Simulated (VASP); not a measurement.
# Sc2Al (P1) in VASP: notebook

Sc2Al is run at these levels: PBEsol; tasks: single point.

Program: VASP 6.6.1. These are calculated values, not measurements. Logs are shortened: lines on timing, memory, paths and dates and some standing lists are left out, and cuts for length are marked.

## 1. The cell of the first run

The typed cell holds 6 atoms: a = 4.898 Å, b = 4.931 Å, c = 6.175 Å, α = 89.64°, β = 91.18°, γ = 120.63°.

## 2. Single point, PBEsol

Input file INCAR:

```
SYSTEM = Sc2Al
  PREC = Accurate
  ENCUT = 520
  EDIFF = 1E-6
  ISMEAR = 0
  SIGMA = 0.1
  LREAL = .False.
  LASPH = .True.
  NELM = 60
  ALGO = Normal
  ISIF = 2
  LWAVE = .False.
  LCHARG = .False.
  GGA = PS
  NBANDS = 34
```

Input file KPOINTS:

```
Automatic mesh
0
Gamma
  2 2 2
  0 0 0
```

Input file POSCAR:

```
Sc2Al
1.0
    4.8975982271     -0.0366055545     -0.0507007564
   -2.4805004536      4.2613745402      0.0154381728
   -0.0638490692     -0.0144138432      6.1747536439
Sc Al
4 2
Direct
    0.0011442837     -0.0220988435     -0.0005929822
    0.0200119774      0.0055233594      0.4920684052
    0.3284685611      0.6788900254      0.7567703594
    0.6601932642      0.3298386481      0.2615353841
    0.3262094397      0.6574383080      0.2443870971
    0.6627271114      0.3065041705      0.7347099420
```

Potentials or basis: VASP PAW PBE potentials, release 64 (Sc_sv, Al).

The run is started by

```
$ cat potpaw_PBE.64/Sc_sv/POTCAR potpaw_PBE.64/Al/POTCAR > POTCAR
$ mpirun -np 1 vasp_std > vasp.out
```

OUTCAR:

```text
SYSTEM = Sc2Al
   PREC = Accurate
   ENCUT = 520
   EDIFF = 1E-6
   ISMEAR = 0
   LREAL = .False.
   LASPH = .True.
   NELM = 60
   ISIF = 2
   GGA = PS

 ion  position               nearest neighbor table
   1  0.001  0.978  0.999-   2 3.04   3 3.09   5 3.12   2 3.14   3 3.19   4 3.19   4 3.20   5 3.25
                             5 3.25   6 3.26   6 3.26   6 3.28   3 3.34   4 3.39
   2  0.020  0.006  0.492-   1 3.04   6 3.07   4 3.08   1 3.14   3 3.15   5 3.17   4 3.19   5 3.21
                             6 3.21   4 3.23   5 3.27   3 3.29   6 3.33   3 3.37
   3  0.328  0.679  0.757-   6 2.67   6 2.81   5 3.01   6 3.02   1 3.09   2 3.15   5 3.17   1 3.19
                             2 3.29   1 3.34   2 3.37
   4  0.660  0.330  0.262-   5 2.81   5 2.82   5 2.85   6 2.92   2 3.08   1 3.19   2 3.19   1 3.20
                             2 3.23   6 3.26   1 3.39
   5  0.326  0.657  0.244-   4 2.81   4 2.82   4 2.85   3 3.01   1 3.12   3 3.17   2 3.17   2 3.21
                             1 3.25   1 3.25   2 3.27
   6  0.663  0.307  0.735-   3 2.67   3 2.81   4 2.92   3 3.02   2 3.07   2 3.21   4 3.26   1 3.26
                             1 3.26   1 3.28   2 3.33

  LATTYP: Found a triclinic cell.
 ALAT       =     4.8979974405
 B/A-ratio  =     1.0066897908
 C/A-ratio  =     1.2607398520
 COS(alpha) =     0.0063150947
 COS(beta)  =     0.0206722164
 COS(gamma) =     0.5095165334

  Lattice vectors:

 A1 = (   4.8975982271,  -0.0366055545,  -0.0507007564)
 A2 = (   2.4805004536,  -4.2613745402,  -0.0154381728)
 A3 = (   0.0638490692,   0.0144138432,  -6.1747536439)

Analysis of symmetry for initial positions (statically):
=====================================================================
 Subroutine PRICEL returns:
 Original cell was already a primitive cell.

 Routine SETGRP: Setting up the symmetry group for a
 triclinic supercell.

 Subroutine GETGRP returns: Found  1 space group operations
 (whereof  1 operations were pure point group operations)
 out of a pool of  2 trial point group operations.

The static configuration has the point symmetry C_1 .

Analysis of symmetry for dynamics (positions and initial velocities):
=====================================================================
 Subroutine PRICEL returns:
 Original cell was already a primitive cell.

 Routine SETGRP: Setting up the symmetry group for a
 triclinic supercell.

 Subroutine GETGRP returns: Found  1 space group operations
 (whereof  1 operations were pure point group operations)
 out of a pool of  2 trial point group operations.

The dynamic configuration has the point symmetry C_1 .

 Subroutine INISYM returns: Found  1 space group operations
 (whereof  1 operations are pure point group operations),
 and found     1 'primitive' translations

----------------------------------------------------------------------------------------

                                     Primitive cell

  volume of cell :     128.2950

  direct lattice vectors                    reciprocal lattice vectors
     4.897598227 -0.036605554 -0.050700756     0.205098800  0.119377121  0.002399456
    -2.480500454  4.261374540  0.015438173     0.001767497  0.235692848  0.000568459
    -0.063849069 -0.014413843  6.174753644     0.001679642  0.000390921  0.161968062

  length of vectors
     4.897997441  4.930764019  6.175100568     0.237322928  0.235700160  0.161977242

  position of ions in fractional coordinates (direct lattice)
     0.001144284  0.977901157  0.999407018
     0.020011977  0.005523359  0.492068405
     0.328468561  0.678890025  0.756770359
     0.660193264  0.329838648  0.261535384
     0.326209440  0.657438308  0.244387097
     0.662727111  0.306504170  0.734709942

  ion indices of the primitive-cell ions
   primitive index   ion index
                 1           1
                 2           2
                 3           3
                 4           4
                 5           5
                 6           6

----------------------------------------------------------------------------------------

 KPOINTS: Automatic mesh

Automatic generation of k-mesh.
 Grid dimensions read from file:
 generate k-points for:    2    2    2

 Generating k-lattice:

  Cartesian coordinates                     Fractional coordinates (reciprocal lattice)
     0.102549400  0.059688560  0.001199728     0.500000000 -0.000000000 -0.000000000
     0.000883748  0.117846424  0.000284229    -0.000000000  0.500000000 -0.000000000
     0.000839821  0.000195461  0.080984031     0.000000000 -0.000000000  0.500000000

  Length of vectors
     0.118661464  0.117850080  0.080988621

  Shift w.r.t. Gamma in fractional coordinates (k-lattice)
     0.000000000  0.000000000  0.000000000

 Subroutine IBZKPT returns following result:
 ===========================================

 Found      8 irreducible k-points:

 Following reciprocal coordinates:
            Coordinates               Weight
[... 63 lines left out ...]

 number of electron      50.0000000 magnetization

 Free energy of the ion-electron system (eV)
  ---------------------------------------------------
  ext. energy  EPLUGINS =         0.00000000
  ---------------------------------------------------
  free energy    TOTEN  =       -36.27600371 eV

  energy without entropy =      -36.23135226  energy(sigma->0) =      -36.25367798

 E-fermi :   4.7228     XC(G=0): -10.1637

 val. band max:        4.6853997444   @ k =   0.0000   0.0000   0.0000
 cond. band min:       4.7365764426   @ k =   0.0000  -0.0000   0.5000
 fundamental gap:      0.0511766981
 Fermi energy:         4.7228064651

 k-point     1 :       0.0000    0.0000    0.0000
  band No.  band energies     occupation
      1     -44.6702      2.00000
      2     -44.6240      2.00000
      3     -44.5799      2.00000
      4     -44.5353      2.00000
      5     -23.5008      2.00000
      6     -23.4773      2.00000
[... 26 lines left out ...]
     33       7.4251      0.00000
     34       7.5132      0.00000

 k-point     2 :       0.5000   -0.0000    0.0000
  band No.  band energies     occupation
      1     -44.6605      2.00000
      2     -44.6108      2.00000
      3     -44.5983      2.00000
      4     -44.5394      2.00000
      5     -23.5614      2.00000
      6     -23.5094      2.00000
[... 26 lines left out ...]
     33       6.6538      0.00000
     34       6.7105      0.00000

 k-point     3 :      -0.0000    0.5000    0.0000
  band No.  band energies     occupation
      1     -44.6621      2.00000
      2     -44.6131      2.00000
      3     -44.5950      2.00000
      4     -44.5388      2.00000
      5     -23.5498      2.00000
      6     -23.5201      2.00000
[... 26 lines left out ...]
     33       6.6032      0.00000
     34       6.7051      0.00000

 k-point     4 :       0.5000    0.5000    0.0000
  band No.  band energies     occupation
      1     -44.6586      2.00000
      2     -44.6199      2.00000
      3     -44.5915      2.00000
      4     -44.5390      2.00000
      5     -23.5646      2.00000
      6     -23.5004      2.00000
[... 26 lines left out ...]
     33       6.5555      0.00000
     34       6.7844      0.00000

 k-point     5 :       0.0000   -0.0000    0.5000
  band No.  band energies     occupation
      1     -44.6665      2.00000
      2     -44.6254      2.00000
      3     -44.5798      2.00000
      4     -44.5378      2.00000
      5     -23.4833      2.00000
      6     -23.4439      2.00000
[... 26 lines left out ...]
     33       7.3016      0.00000
     34       7.4484      0.00000

 k-point     6 :       0.5000   -0.0000    0.5000
  band No.  band energies     occupation
      1     -44.6600      2.00000
      2     -44.6104      2.00000
      3     -44.5928      2.00000
      4     -44.5459      2.00000
      5     -23.4901      2.00000
      6     -23.4741      2.00000
[... 26 lines left out ...]
     33       6.6901      0.00000
     34       6.9433      0.00000

 k-point     7 :      -0.0000    0.5000    0.5000
  band No.  band energies     occupation
      1     -44.6614      2.00000
      2     -44.6120      2.00000
      3     -44.5908      2.00000
      4     -44.5449      2.00000
      5     -23.4924      2.00000
      6     -23.4632      2.00000
[... 26 lines left out ...]
     33       6.7076      0.00000
     34       6.7787      0.00000

 k-point     8 :       0.5000    0.5000    0.5000
  band No.  band energies     occupation
      1     -44.6586      2.00000
      2     -44.6166      2.00000
      3     -44.5888      2.00000
      4     -44.5451      2.00000
      5     -23.4910      2.00000
      6     -23.4653      2.00000
[... 26 lines left out ...]
     33       6.6923      0.00000
     34       6.8176      0.00000

------------------------ aborting loop because EDIFF is reached ----------------------------------------

  FORCE on cell =-STRESS in cart. coord.  units (eV):
  Direction    XX          YY          ZZ          XY          YZ          ZX
  --------------------------------------------------------------------------------------
  -------------------------------------------------------------------------------------
  Total       -0.2341481      0.8225857     -3.1240774      0.9576431     -0.0364815      0.6599898
  in kB       -2.9240940     10.2726348    -39.0141784     11.9592614     -0.4555896      8.2421010
  external PRESSURE =     -10.5552126 kB  Pullay stress =       0.0000000 kB

 VOLUME and BASIS-vectors are now :
 -----------------------------------------------------------------------------
  energy-cutoff  :      520.00
  volume of cell :      128.30
      direct lattice vectors                 reciprocal lattice vectors
     4.897598227 -0.036605554 -0.050700756     0.205098800  0.119377121  0.002399456
    -2.480500454  4.261374540  0.015438173     0.001767497  0.235692848  0.000568459
    -0.063849069 -0.014413843  6.174753644     0.001679642  0.000390921  0.161968062

 POSITION                                       TOTAL-FORCE (eV/Angst)
 -----------------------------------------------------------------------------------
     -2.48389      4.15276      6.18613        -0.350728      0.372999     -0.043582
      0.05289      0.01571      3.03747        -0.469417     -0.238514      0.184495
     -0.12360      2.87007      4.66670         0.670880     -1.029010     -0.225222
      2.39850      1.37763      1.58654         0.258863     -0.117860     -0.458877
     -0.04874      2.78613      1.50264         0.168217      0.096722      0.152546
      2.43858      1.27128      4.50778        -0.277815      0.915662      0.390640
 -----------------------------------------------------------------------------------
    total drift:                               -0.000290      0.000004     -0.000064

  FREE ENERGIE OF THE ION-ELECTRON SYSTEM (eV)
  ---------------------------------------------------
  free  energy   TOTEN  =       -36.2760037058 eV

  energy  without entropy=      -36.2313522608  energy(sigma->0) =      -36.25367798
```

It took 57 s on 1 thread of Intel Xeon Platinum 8259CL at 2.50GHz (Skylake/Cascade Lake), shared host; peak memory 0.24 GiB.

Results:

```
Free energy            : -36.2760 eV
Pressure               : -1.1 GPa
Largest force          : 1.249 eV/Å
Band gap on the k mesh : zero (bands 25 and 26 overlap by 0.50 eV)
```

Forces on the atoms (eV/Å):
```
Sc  -0.351  0.373 -0.044
Sc  -0.469 -0.239  0.184
Sc   0.671 -1.029 -0.225
Sc   0.259 -0.118 -0.459
Al   0.168  0.097  0.153
Al  -0.278  0.916  0.391
```

Stress tensor (GPa, compression positive):
```
-0.29  1.20  0.82
 1.20  1.03 -0.05
 0.82 -0.05 -3.90
```

Caveat: the k points lie up to 0.74 Å⁻¹ apart; the PAW data sets were made with another functional, which shifts forces and pressure a little.

## 3. Single point, PBEsol

Input file INCAR:

```
  ALGO = Normal
  EDIFF = 1E-6
  ENCUT = 520
  GGA = PS
  ISIF = 2
  ISMEAR = 0
  LASPH = True
  LCHARG = False
  LREAL = False
  LWAVE = False
  NBANDS = 34
  NELM = 80
  PREC = Accurate
  SIGMA = 0.1
```

Input file KPOINTS:

```
k-points
0
Gamma
  4 4 2
```

POSCAR is that of step 2.

Potentials or basis: VASP PAW PBE potentials, release 64 (Sc_sv, Al).

The run is started by

```
$ cat potpaw_PBE.64/Sc_sv/POTCAR potpaw_PBE.64/Al/POTCAR > POTCAR
$ mpirun -np 1 vasp_std > vasp.out
```

Wall time 2.4 min (1 thread of Intel Xeon Platinum 8259CL at 2.50GHz (Skylake/Cascade Lake), shared host); peak memory 0.28 GiB.

Results (log left out):

```yaml
Free_energy: -36.4853 eV
Pressure: -1.6 GPa
Largest_force: 1.276 eV/Å
Band_gap_on_the_k_mesh: zero (bands 25 and 26 overlap by 0.59 eV)
```

Forces in eV/Å, atoms in the order of the input:
```
Sc  -0.324  0.339  0.005
Sc  -0.449 -0.188  0.361
Sc   0.658 -1.019 -0.396
Sc   0.279 -0.143 -0.642
Al   0.158  0.098  0.192
Al  -0.322  0.913  0.479
```

Stress tensor (GPa, compression positive):
```
-2.38  1.16  0.91
 1.16 -0.99  0.00
 0.91  0.00 -1.50
```

Levels at points of the mesh, in eV from the Fermi level:
```
           k point  band 22  band 23  band 24  band 25  band 26  band 27
(0.00, 0.00, 0.00)    -0.80    -0.67    -0.61    -0.40    -0.34    -0.09
(0.50, 0.00, 0.00)    -1.16    -1.02    -0.91    -0.73     0.20     0.35
(0.00, 0.50, 0.00)    -1.16    -1.10    -0.83    -0.75     0.19     0.46
(0.50, 0.50, 0.00)    -1.16    -1.02    -0.80    -0.65     0.20     0.30
(0.00, 0.00, 0.50)    -1.40    -1.07    -1.06     0.02     0.07     0.08
(0.50, 0.00, 0.50)    -1.14    -0.96    -0.86     0.04     0.23     0.40
(0.00, 0.50, 0.50)    -1.10    -0.87    -0.87     0.11     0.17     0.41
(0.50, 0.50, 0.50)    -1.12    -0.90    -0.82     0.14     0.21     0.44
```

Caveat: the k points lie up to 0.51 Å⁻¹ apart, too coarse for converged energies and pressures of a metal; the PAW data sets were made with another functional, which shifts forces and pressure a little.

## 4. Single point, PBEsol

Input file INCAR:

```
PREC     = Accurate       # precision mode
ENCUT    = 520            # plane-wave cutoff, eV
EDIFF    = 1E-6           # SCF threshold, eV
ISMEAR   = 0              # smearing method
SIGMA    = 0.1            # smearing width, eV
LREAL    = F              # projectors in reciprocal space
LASPH    = T              # aspherical terms in the spheres
NELM     = 60             # most SCF steps
ALGO     = Fast           # electronic algorithm
ISIF     = 2              # what is computed and relaxed
LWAVE    = F              # write WAVECAR
LCHARG   = F              # write CHGCAR
GGA      = PS             # functional
NBANDS   = 34             # bands
```

Input file KPOINTS:

```
regular mesh
0
Gamma
  4 4 4
```

POSCAR is that of step 3.

The run is started by

```
$ cat potpaw_PBE.64/Sc_sv/POTCAR potpaw_PBE.64/Al/POTCAR > POTCAR
$ mpirun -np 1 vasp_std > vasp.out
```

It took 4.2 min on 1 thread of Intel Xeon Platinum 8259CL at 2.50GHz (Skylake/Cascade Lake), shared host; peak memory 0.31 GiB.

The run converged. Its results:

| Item | Value |
| --- | --- |
| Free energy | -36.4954 eV |
| Pressure | -1.7 GPa |
| Largest force | 1.291 eV/Å |
| Band gap on the k mesh | zero (bands 25 and 26 overlap by 0.60 eV) |

Forces on the atoms (eV/Å):
```
Sc  -0.327  0.359  0.009
Sc  -0.457 -0.191  0.332
Sc   0.672 -1.034 -0.382
Sc   0.297 -0.147 -0.621
Al   0.144  0.107  0.188
Al  -0.330  0.905  0.474
```

Stress tensor (GPa, compression positive):
```
-2.31  1.18  0.93
 1.18 -0.94 -0.02
 0.93 -0.02 -1.75
```

Levels at points of the mesh, in eV from the Fermi level:
| k point | band 23 | band 24 | band 25 | band 26 | band 27 | band 28 |
| --- | --- | --- | --- | --- | --- | --- |
| (0.00, 0.00, 0.00) | -0.69 | -0.62 | -0.42 | -0.36 | -0.09 | -0.06 |
| (0.50, 0.00, 0.00) | -1.04 | -0.94 | -0.73 | 0.17 | 0.34 | 0.76 |
| (0.00, 0.50, 0.00) | -1.13 | -0.86 | -0.75 | 0.16 | 0.45 | 0.76 |
| (0.50, 0.50, 0.00) | -1.04 | -0.83 | -0.66 | 0.18 | 0.29 | 0.75 |
| (0.00, 0.00, 0.50) | -1.11 | -1.09 | 0.01 | 0.06 | 0.07 | 0.11 |
| (0.50, 0.00, 0.50) | -0.98 | -0.88 | 0.02 | 0.21 | 0.40 | 0.53 |
| (0.00, 0.50, 0.50) | -0.89 | -0.89 | 0.09 | 0.15 | 0.40 | 0.47 |
| (0.50, 0.50, 0.50) | -0.93 | -0.84 | 0.13 | 0.19 | 0.44 | 0.49 |

Caveat: the k points lie up to 0.37 Å⁻¹ apart, too coarse for converged energies and pressures of a metal; the PAW data sets were made with another functional, which shifts forces and pressure a little.

## 5. Single point, PBEsol

Input file INCAR:

```
SYSTEM = Sc2Al
PREC = Accurate
ENCUT = 520
EDIFF = 1E-6
ISMEAR = 0
SIGMA = 0.1
LREAL = .FALSE.
LASPH = .TRUE.
NELM = 100
ALGO = Fast
ISIF = 2
LWAVE = .FALSE.
LCHARG = .FALSE.
GGA = PS
NBANDS = 34
```

Input file KPOINTS:

```
Automatic mesh
0
G
  6 6 4
  0 0 0
```

POSCAR is that of step 4.

The run is started by

```
$ cat potpaw_PBE.64/Sc_sv/POTCAR potpaw_PBE.64/Al/POTCAR > POTCAR
$ mpirun -np 1 vasp_std > vasp.out
```

Wall time 8.2 min (1 thread of Intel Xeon Platinum 8259CL at 2.50GHz (Skylake/Cascade Lake), shared host); peak memory 0.42 GiB.

The run converged. Its results:

* Free energy: -36.4774 eV
* Pressure: -1.6 GPa
* Largest force: 1.277 eV/Å
* Band gap on the k mesh: zero (bands 25 and 26 overlap by 0.61 eV)

Forces in eV/Å, atoms in the order of the input:
```
Sc  -0.318  0.346 -0.011
Sc  -0.445 -0.189  0.355
Sc   0.665 -1.025 -0.373
Sc   0.282 -0.141 -0.612
Al   0.141  0.106  0.178
Al  -0.325  0.903  0.463
```

Stress tensor (GPa, compression positive):
```
-2.12  1.12  0.93
 1.12 -0.81 -0.01
 0.93 -0.01 -1.90
```

Levels at points of the mesh, in eV from the Fermi level:
```
           k point  band 21  band 22  band 23  band 24  band 25  band 26  band 27  band 28  band 29  band 30
(0.00, 0.00, 0.00)    -1.72    -0.77    -0.65    -0.59    -0.39    -0.33    -0.06    -0.02     1.72     1.87
(0.50, 0.00, 0.00)    -1.27    -1.14    -1.01    -0.90    -0.70     0.20     0.38     0.79     1.03     1.18
(0.00, 0.50, 0.00)    -1.23    -1.13    -1.09    -0.82    -0.72     0.19     0.48     0.79     1.04     1.18
(0.50, 0.50, 0.00)    -1.30    -1.13    -1.00    -0.79    -0.62     0.21     0.32     0.79     1.04     1.20
(0.00, 0.00, 0.50)    -1.45    -1.38    -1.07    -1.05     0.04     0.10     0.10     0.15     1.38     1.47
(0.50, 0.00, 0.50)    -1.18    -1.13    -0.95    -0.85     0.06     0.24     0.43     0.57     1.04     1.18
(0.00, 0.50, 0.50)    -1.16    -1.09    -0.86    -0.85     0.13     0.18     0.44     0.51     1.15     1.21
(0.50, 0.50, 0.50)    -1.19    -1.11    -0.89    -0.80     0.16     0.23     0.47     0.53     1.07     1.08
```

Caveat: the PAW data sets were made with another functional, which shifts forces and pressure a little.

## 6. Overview

```tsv
k mesh	gap on the mesh (eV)	pressure (GPa)	largest force (eV/Å)
2 × 2 × 2	none	-1.1	1.25
4 × 4 × 2	none	-1.6	1.28
4 × 4 × 4	none	-1.7	1.29
6 × 6 × 4	none	-1.6	1.28
```

Alike in all rows: task single point; level PBEsol; potentials or basis VASP PAW PBE potentials, release 64 (Sc_sv, Al); no spin polarisation; cell as given; cutoff (eV) 520; smearing gaussian 0.1 eV.

Caveats: some runs use coarse meshes; the PAW data sets were made with another functional, which shifts forces and pressure a little.

Absolute energies hang on the potentials; compare differences alone.

The gap in the log of VASP goes by the Fermi energy; the results here count the filled bands.